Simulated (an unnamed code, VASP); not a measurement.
## One calculation of Mg5CdS6, two programs

The input INCAR:

```
SYSTEM = Mg5CdS6
PREC     = Accurate       ! precision mode
ENCUT    = 520            ! plane-wave cutoff, eV
EDIFF    = 1E-7           ! SCF threshold, eV
ISMEAR   = 0              ! smearing method
SIGMA    = 0.1            ! smearing width, eV
LREAL    = .False.        ! projectors in reciprocal space
LASPH    = .True.         ! aspherical terms in the spheres
NELM     = 60             ! most SCF steps
ALGO     = Normal         ! electronic algorithm
ISIF     = 2              ! what is computed and relaxed
LWAVE    = .False.        ! write WAVECAR
LCHARG   = .True.         ! write CHGCAR
GGA      = PE             ! functional
LELF     = .True.         ! ELF
LVHAR    = .True.       
NBANDS   = 41             ! bands
```

Contents of KPOINTS:

```
regular mesh
0
Gamma
  4 4 1
  0 0 0
```

Contents of POSCAR:

```
Mg5CdS6
1.0
    3.7350567000      0.0000000000      0.0000000000
    0.0000000000      3.7350567000      0.0000000000
    0.0000000000      0.0000000000     15.8645457000
Mg Cd S
5 1 6
Direct
    0.0000000000      0.0000000000      0.6634560000
    0.5000000000      0.5000000000      0.5000000000
    0.0000000000      0.0000000000      0.3365440000
    0.5000000000      0.5000000000      0.1710080000
    0.5000000000      0.5000000000      0.8289920000
    0.0000000000      0.0000000000      0.0000000000
    0.0000000000      0.0000000000      0.5000000000
    0.5000000000      0.5000000000      0.3358990000
    0.0000000000      0.0000000000      0.1727910000
    0.5000000000      0.5000000000      0.0000000000
    0.0000000000      0.0000000000      0.8272090000
    0.5000000000      0.5000000000      0.6641010000
```

Input for the unnamed code:

```yaml
crystal:
  lattice:
    - [3.7350567, 0.0, 0.0]
    - [0.0, 3.7350567, 0.0]
    - [0.0, 0.0, 15.8645457]
  atoms:
    - { symbol: Mg, position: [0.0, 0.0, 0.663456] }
    - { symbol: Mg, position: [0.5, 0.5, 0.5] }
    - { symbol: Mg, position: [0.0, 0.0, 0.336544] }
    - { symbol: Mg, position: [0.5, 0.5, 0.171008] }
    - { symbol: Mg, position: [0.5, 0.5, 0.828992] }
    - { symbol: Cd, position: [0.0, 0.0, 0.0] }
    - { symbol: S, position: [0.0, 0.0, 0.5] }
    - { symbol: S, position: [0.5, 0.5, 0.335899] }
    - { symbol: S, position: [0.0, 0.0, 0.172791] }
    - { symbol: S, position: [0.5, 0.5, 0.0] }
    - { symbol: S, position: [0.0, 0.0, 0.827209] }
    - { symbol: S, position: [0.5, 0.5, 0.664101] }
basis:
  ecutwfc: 420
kpoints:
  mp_grid: { grid: [4, 4, 1] }
hamiltonian:
  xc: pbe
scf:
  occupations: { method: gaussian, width: 0.1 }
  lower_state_search: "off"
output:
  forces: true
  stress: true
  eigenvalues: true
```

Alike in both runs: task single point; functional PBE; k mesh 4 × 4 × 1; occupations gaussian, width 0.1 eV; no spin polarisation.

```csv
,VASP,unnamed code
version,VASP 6.6.1,unnamed code
potentials or method,"VASP PAW PBE potentials, release 64 (Mg, Cd, S)","scalar-relativistic, plane waves, PAW"
plane-wave cutoff (eV),520,420
valence electrons in the cell,58,106
```

The unnamed code gave:

| Item | Value |
| --- | --- |
| gap on the k mesh at the Fermi level (eV) | 1.16 |
| least direct gap on the mesh (eV) | 1.95 |
| pressure (GPa) | 0.1 |
| traceless stress, the component that is largest in VASP (GPa) | -0.35 |
| rms of the force components (eV/Å) | 0.002 |

Task: Estimate VASP's values.

Result: gap on the k mesh at the Fermi level (eV): 1.15; least direct gap on the mesh (eV): 1.93; pressure (GPa): 0.0; traceless stress, the component that is largest in VASP (GPa): -0.38; rms of the force components (eV/Å): 0.006.

Atom by atom the forces differ by 0.006 eV/Å (rms over components). The functional is the same, so the differences come from potentials, cutoffs and numerics. VASP's potentials hold 58 valence electrons a cell and the unnamed code's 106, so a difference there can come from the potentials and not from the codes.

The k mesh is coarse, so the values compare programs but aren't converged.

How long it took:

- unnamed code: 0.91 s of wall time on 4 threads of an Intel Xeon 6975P-C (Granite Rapids), started by `dft run input.yaml --threads 4 --pin off --max-ram 8192MiB --backend cpu --events-out ev --progress --plain --runs-dir out`.

Each run was timed once on a host shared with other jobs, which can slow it. A time includes anything else that the run computed. The unnamed code was a development build.
